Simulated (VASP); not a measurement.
# Hf3ZrTe8 (P-3m1) in VASP: single point with PBE

Aim: the single point of Hf3ZrTe8 with PBE.

Program: VASP 6.6.1. These are calculated values, not measurements. Logs are shortened: lines on timing, memory, paths and dates and some standing lists are left out, and cuts for length are marked.

## (1) The cell of the first run

It takes space group P-3m1 (No. 164, trigonal). The conventional cell has a = 3.975 Å, b = 3.975 Å, c = 28.624 Å, α = 90.00°, β = 90.00°, γ = 120.00°. Within 3.8 Å of Zr (site symmetry -3m) lie 6 Te at 2.92 Å. Hf (site symmetry 3m) has 6 Te at 2.90 Å within 3.8 Å. Within 3.8 Å of Hf (site symmetry -3m) lie 6 Te at 2.90 Å. Within 3.8 Å of Te (site symmetry 3m) lie 3 Hf at 2.90 Å. Within 3.8 Å of Te (site symmetry 3m) lie 3 Hf at 2.90 Å. Te (site symmetry 3m) has 3 Hf at 2.90 Å within 3.8 Å. Within 3.8 Å of Te (site symmetry 3m) lie 3 Zr at 2.92 Å.

## (2) Single point, PBE

The input, INCAR:

```
PREC     = Accurate       # precision mode
ENCUT    = 500            # plane-wave cutoff, eV
EDIFF    = 1E-6           # SCF threshold, eV
ISMEAR   = 0              # smearing method
SIGMA    = 0.1            # smearing width, eV
LREAL    = F              # projectors in reciprocal space
LASPH    = T              # aspherical terms in the spheres
NELM     = 120            # most SCF steps
ALGO     = Normal         # electronic algorithm
ISIF     = 2              # what is computed and relaxed
LWAVE    = F              # write WAVECAR
LCHARG   = F              # write CHGCAR
GGA      = PE             # functional
NBANDS   = 57             # bands
GGA_COMPAT= F
```

The input, KPOINTS:

```
regular mesh
0
Gamma
  6 6 1
```

The input, POSCAR:

```
Hf3ZrTe8
1.0
    3.9753494000      0.0000000000      0.0000000000
   -1.9876747000      3.4427536000      0.0000000000
    0.0000000000      0.0000000000     28.6239615000
Zr Hf Te
1 3 8
Direct
    0.0000000000      0.0000000000      0.5000000000
    0.0000000000      0.0000000000      0.7488510000
    0.0000000000      0.0000000000      0.0000000000
    0.0000000000      0.0000000000      0.2511490000
    0.3333333000      0.6666667000      0.8108360000
    0.3333333000      0.6666667000      0.0619570000
    0.3333333000      0.6666667000      0.3130810000
    0.3333333000      0.6666667000      0.5629010000
    0.6666667000      0.3333333000      0.9380430000
    0.6666667000      0.3333333000      0.1891640000
    0.6666667000      0.3333333000      0.4370990000
    0.6666667000      0.3333333000      0.6869190000
```

Potentials or basis: VASP PAW PBE potentials, release 64 (Zr_sv, Hf_pv, Te).

Run with:

```console
$ cat potpaw_PBE.64/Zr_sv/POTCAR potpaw_PBE.64/Hf_pv/POTCAR potpaw_PBE.64/Te/POTCAR > POTCAR
$ mpirun -np 1 vasp_std > vasp.out
```

OUTCAR:

```text
PREC = Accurate
   ENCUT = 500
   EDIFF = 1E-6
   ISMEAR = 0
   LREAL = F
   LASPH = T
   NELM = 120
   ISIF = 2
   GGA = PE

 ion  position               nearest neighbor table
   1  0.000  0.000  0.500-   8 2.92  11 2.92  11 2.92   8 2.92  11 2.92   8 2.92
   2  0.000  0.000  0.749-  12 2.90  12 2.90  12 2.90   5 2.90   5 2.90   5 2.90
   3  0.000  0.000  0.000-   6 2.90   9 2.90   9 2.90   6 2.90   9 2.90   6 2.90
   4  0.000  0.000  0.251-   7 2.90   7 2.90   7 2.90  10 2.90  10 2.90  10 2.90
   5  0.333  0.667  0.811-   2 2.90   2 2.90   2 2.90
   6  0.333  0.667  0.062-   3 2.90   3 2.90   3 2.90
   7  0.333  0.667  0.313-   4 2.90   4 2.90   4 2.90
   8  0.333  0.667  0.563-   1 2.92   1 2.92   1 2.92
   9  0.667  0.333  0.938-   3 2.90   3 2.90   3 2.90
  10  0.667  0.333  0.189-   4 2.90   4 2.90   4 2.90
  11  0.667  0.333  0.437-   1 2.92   1 2.92   1 2.92
  12  0.667  0.333  0.687-   2 2.90   2 2.90   2 2.90

  LATTYP: Found a hexagonal cell.
 ALAT       =     3.9753494000
 C/A-ratio  =     7.2003636963

  Lattice vectors:

 A1 = (   3.9753494000,   0.0000000000,   0.0000000000)
 A2 = (  -1.9876747000,   3.4427536000,   0.0000000000)
 A3 = (   0.0000000000,   0.0000000000,  28.6239615000)

Analysis of symmetry for initial positions (statically):
=====================================================================
 Subroutine PRICEL returns:
 Original cell was already a primitive cell.

 Routine SETGRP: Setting up the symmetry group for a
 hexagonal supercell.

 Subroutine GETGRP returns: Found 12 space group operations
 (whereof 12 operations were pure point group operations)
 out of a pool of 24 trial point group operations.

The static configuration has the point symmetry D_3d.

Analysis of symmetry for dynamics (positions and initial velocities):
=====================================================================
 Subroutine PRICEL returns:
 Original cell was already a primitive cell.

 Routine SETGRP: Setting up the symmetry group for a
 hexagonal supercell.

 Subroutine GETGRP returns: Found 12 space group operations
 (whereof 12 operations were pure point group operations)
 out of a pool of 24 trial point group operations.

The dynamic configuration has the point symmetry D_3d.

 Subroutine INISYM returns: Found 12 space group operations
 (whereof 12 operations are pure point group operations),
 and found     1 'primitive' translations

----------------------------------------------------------------------------------------

                                     Primitive cell

  volume of cell :     391.7518

  direct lattice vectors                    reciprocal lattice vectors
     3.975349400  0.000000000  0.000000000     0.251550216  0.145232584  0.000000000
    -1.987674700  3.442753600  0.000000000     0.000000000  0.290465167  0.000000000
     0.000000000  0.000000000 28.623961500     0.000000000  0.000000000  0.034935765

  length of vectors
     3.975349400  3.975349427 28.623961500     0.290465169  0.290465167  0.034935765

  position of ions in fractional coordinates (direct lattice)
     0.000000000  0.000000000  0.500000000
     0.000000000  0.000000000  0.748851000
     0.000000000  0.000000000  0.000000000
     0.000000000  0.000000000  0.251149000
     0.333333300  0.666666700  0.810836000
     0.333333300  0.666666700  0.061957000
     0.333333300  0.666666700  0.313081000
     0.333333300  0.666666700  0.562901000
     0.666666700  0.333333300  0.938043000
     0.666666700  0.333333300  0.189164000
     0.666666700  0.333333300  0.437099000
     0.666666700  0.333333300  0.686919000

  ion indices of the primitive-cell ions
   primitive index   ion index
                 1           1
                 2           2
                 3           3
                 4           4
                 5           5
                 6           6
                 7           7
                 8           8
                 9           9
                10          10
                11          11
                12          12

----------------------------------------------------------------------------------------

 KPOINTS: regular mesh

Automatic generation of k-mesh.
 Grid dimensions read from file:
 generate k-points for:    6    6    1

 Generating k-lattice:

  Cartesian coordinates                     Fractional coordinates (reciprocal lattice)
     0.041925036  0.024205431  0.000000000     0.166666667  0.000000000  0.000000000
     0.000000000  0.048410861  0.000000000     0.000000000  0.166666667  0.000000000
     0.000000000  0.000000000  0.034935765     0.000000000  0.000000000  1.000000000

  Length of vectors
     0.048410862  0.048410861  0.034935765

  Shift w.r.t. Gamma in fractional coordinates (k-lattice)
     0.000000000  0.000000000  0.000000000

 Subroutine IBZKPT returns following result:
 ===========================================

 Found      7 irreducible k-points:

 Following reciprocal coordinates:
            Coordinates               Weight
  0.000000  0.000000  0.000000      1.000000
  0.166667  0.000000  0.000000      6.000000
  0.333333  0.000000  0.000000      6.000000
  0.500000  0.000000  0.000000      3.000000
  0.166667  0.166667  0.000000      6.000000
  0.333333  0.166667  0.000000     12.000000
  0.333333  0.333333  0.000000      2.000000
   k-points           NKPTS =      7   k-points in BZ     NKDIM =      7   number of bands    NBANDS=     57
   number of dos      NEDOS =    301   number of ions     NIONS =     12
   total plane-waves  NPLWV = 189000
   dimension x,y,z NGX =    30 NGY =   30 NGZ =  210
   dimension x,y,z NGXF=    60 NGYF=   60 NGZF=  420
   ions per type =               1   3   8
   NGX,Y,Z   is equivalent  to a cutoff of  12.55, 12.55, 12.20 a.u.
   NGXF,Y,Z  is equivalent  to a cutoff of  25.09, 25.09, 24.39 a.u.
 SYSTEM =  unknown system
   PREC   = accura    normal or accurate (medium, high low for compatibility)
   ISTART =      0    job   : 0-new  1-cont  2-samecut
   ICHARG =      2    charge: 1-file 2-atom 10-const
   ISPIN  =      1    spin polarized calculation?
   LNONCOLLINEAR =      F non collinear calculations
   LSORBIT =      F    spin-orbit coupling
   LASPH  =      T    aspherical Exc in radial PAW
   ENCUT  =  500.0 eV  36.75 Ry    6.06 a.u.   7.25  7.25 52.19*2*pi/ulx,y,z
   NELM   =    120;   NELMIN=  2; NELMDL= -5     # of ELM steps
   EDIFF  = 0.1E-05   stopping-criterion for ELM
   LREAL  =      F    real-space projection
   EDIFFG = 0.1E-04   stopping-criterion for IOM
   NSW    =      0    number of steps for IOM
   IBRION =     -1    ionic relax: 0-MD 1-quasi-New 2-CG
   NFREE  =      0    steps in history (QN), initial steepest desc. (CG)
   ISIF   =      2    stress and relaxation
   ISYM   =      2    0-nonsym 1-usesym 2-fastsym
   POTIM  = 0.5000    time-step for ionic-motion
   TEBEG  =    0.0;   TEEND  =   0.0 temperature during run
   PSTRESS=    0.0 pullay stress
   NELECT =      90.0000    total number of electrons
   NUPDOWN=      -1.0000    fix difference up-down
   EMIN   =  10.00;   EMAX   =-10.00  energy-range for DOS
   EFERMI =   0.00;   METHOD = LEGACY
   ISMEAR =     0;   SIGMA  =   0.10  broadening in eV -4-tet -1-fermi 0-gaus
   EFERMI_NEDOS =   21; number of points for ismear=-14 and -15
   IALGO  =     38    algorithm
   IMIX   =      4    mixing-type and parameters
     AMIX     =   0.40;   BMIX     =  1.00
     AMIX_MAG =   1.60;   BMIX_MAG =  1.00
  volume/ion in A,a.u.               =      32.65       220.31
  Fermi-wavevector in a.u.,A,eV,Ry     =   1.002656  1.894745 13.678199  1.005319
  Thomas-Fermi vector in A             =   2.135157
   LORBIT       =      0    0 simple, 1 ext, 2 COOP (PROOUT), +10 PAW based schemes
   GGA     = PE    functional components
   LHFCALC =     F    Hartree Fock is set to
   AEXX    =    0.0000 exact exchange contribution
   IVDW    =     0    specifies the selected vdW correction
   LEPSILON=     F    determine dielectric tensor
   LRPA    =     F    only Hartree local field effects (RPA)
 non-spin polarized calculation
 Gauss-broadening in eV      SIGMA  =   0.10
  energy-cutoff  :      500.00
  volume of cell :      391.75
 maximum number of plane-waves:     10011
 NGX is ok and might be reduce to    30
   NGX = 15   NGY = 15   NGZ =105

 number of electron      90.0000011 magnetization

 Free energy of the ion-electron system (eV)
  ---------------------------------------------------
  ext. energy  EPLUGINS =         0.00000000
  ---------------------------------------------------
  free energy    TOTEN  =       -73.51788928 eV

  energy without entropy =      -73.49606909  energy(sigma->0) =      -73.50697918

 E-fermi :   4.9308     XC(G=0):  -9.1194

 val. band max:        4.9212478740   @ k =   0.5000   0.0000   0.0000
 cond. band min:       4.9493902144   @ k =   0.5000   0.0000   0.0000
 fundamental gap:      0.0281423405
 Fermi energy:         4.9307613159

 k-point     1 :       0.0000    0.0000    0.0000
  band No.  band energies     occupation
      1     -44.5815      2.00000
      2     -26.7045      2.00000
      3     -26.7045      2.00000
      4     -26.7045      2.00000
      5     -26.7045      2.00000
      6     -26.7040      2.00000
[... 49 lines left out ...]
     56       6.0741      0.00000
     57       6.2197      0.00000

 k-point     2 :       0.1667    0.0000    0.0000
  band No.  band energies     occupation
      1     -44.5799      2.00000
      2     -26.7206      2.00000
      3     -26.7206      2.00000
      4     -26.7082      2.00000
      5     -26.7082      2.00000
      6     -26.7005      2.00000
[... 49 lines left out ...]
     56       6.8756      0.00000
     57       7.0776      0.00000
[... 238 lines left out ...]
     56       7.3379      0.00000
     57       7.3394      0.00000

 k-point     7 :       0.3333    0.3333    0.0000
  band No.  band energies     occupation
      1     -44.5746      2.00000
      2     -26.7489      2.00000
      3     -26.7489      2.00000
      4     -26.7489      2.00000
      5     -26.7489      2.00000
      6     -26.7286      2.00000
[... 49 lines left out ...]
     56       7.1638      0.00000
     57       7.1638      0.00000

------------------------ aborting loop because EDIFF is reached ----------------------------------------

  FORCE on cell =-STRESS in cart. coord.  units (eV):
  Direction    XX          YY          ZZ          XY          YZ          ZX
  --------------------------------------------------------------------------------------
  -------------------------------------------------------------------------------------
  Total       -1.0509937     -1.0509937     -1.7285274      0.0000000      0.0000000      0.0000000
  in kB       -4.2983294     -4.2983295     -7.0692912      0.0000000      0.0000000      0.0000000
  external PRESSURE =      -5.2219834 kB  Pullay stress =       0.0000000 kB

 VOLUME and BASIS-vectors are now :
 -----------------------------------------------------------------------------
  energy-cutoff  :      500.00
  volume of cell :      391.75
      direct lattice vectors                 reciprocal lattice vectors
     3.975349400  0.000000000  0.000000000     0.251550216  0.145232584  0.000000000
    -1.987674700  3.442753600  0.000000000     0.000000000  0.290465167  0.000000000
     0.000000000  0.000000000 28.623961500     0.000000000  0.000000000  0.034935765

 POSITION                                       TOTAL-FORCE (eV/Angst)
 -----------------------------------------------------------------------------------
      0.00000      0.00000     14.31198        -0.000000      0.000000     -0.000000
      0.00000      0.00000     21.43508        -0.000000      0.000000     -0.025640
      0.00000      0.00000      0.00000        -0.000000      0.000000     -0.000000
      0.00000      0.00000      7.18888        -0.000000      0.000000      0.025640
     -0.00000      2.29517     23.20934        -0.000000     -0.000000     -0.001588
     -0.00000      2.29517      1.77345        -0.000000      0.000000      0.018621
     -0.00000      2.29517      8.96162        -0.000000      0.000000     -0.024955
     -0.00000      2.29517     16.11246         0.000000     -0.000000      0.027224
      1.98767      1.14758     26.85051        -0.000000     -0.000000     -0.018621
      1.98767      1.14758      5.41462        -0.000000      0.000000      0.001588
      1.98767      1.14758     12.51150         0.000000      0.000000     -0.027224
      1.98767      1.14758     19.66234         0.000000     -0.000000      0.024955
 -----------------------------------------------------------------------------------
    total drift:                                0.000000      0.000000      0.000000

  FREE ENERGIE OF THE ION-ELECTRON SYSTEM (eV)
  ---------------------------------------------------
  free  energy   TOTEN  =       -73.5178892753 eV

  energy  without entropy=      -73.4960690901  energy(sigma->0) =      -73.50697918
```

Run time: 10 min. Hardware: 1 thread of Intel Xeon 8481C, shared host; peak memory 0.51 GiB.

What came out:

| Item | Value |
| --- | --- |
| Free energy | -73.5179 eV |
| Pressure | -0.5 GPa |
| Largest force | 0.027 eV/Å |
| Band gap on the k mesh | zero (bands 45 and 46 overlap by 0.66 eV) |

Forces in eV/Å, atoms in the order of the input:
```
Zr   0.000  0.000  0.000
Hf   0.000  0.000 -0.026
Hf   0.000  0.000  0.000
Hf   0.000  0.000  0.026
Te   0.000  0.000 -0.002
Te   0.000  0.000  0.019
Te   0.000  0.000 -0.025
Te   0.000  0.000  0.027
Te   0.000  0.000 -0.019
Te   0.000  0.000  0.002
Te   0.000  0.000 -0.027
Te   0.000  0.000  0.025
```

Levels at points of the mesh, in eV from the Fermi level:
```tsv
k point	band 42	band 43	band 44	band 45	band 46	band 47	band 48	band 49
(0.00, 0.00, 0.00)	0.29	0.29	0.52	0.52	0.75	0.83	0.83	0.85
(0.50, 0.00, 0.00)	-1.26	-1.10	-1.09	-0.75	-0.14	-0.01	0.02	0.11
```

Caveat: spin-orbit coupling is left out, which moves the levels of the heavy elements; this functional lacks dispersion, which binds layers or chains, so the pressure and a relaxed spacing across them are unreliable.

The gap in the log of VASP goes by the Fermi energy; the results here count the filled bands.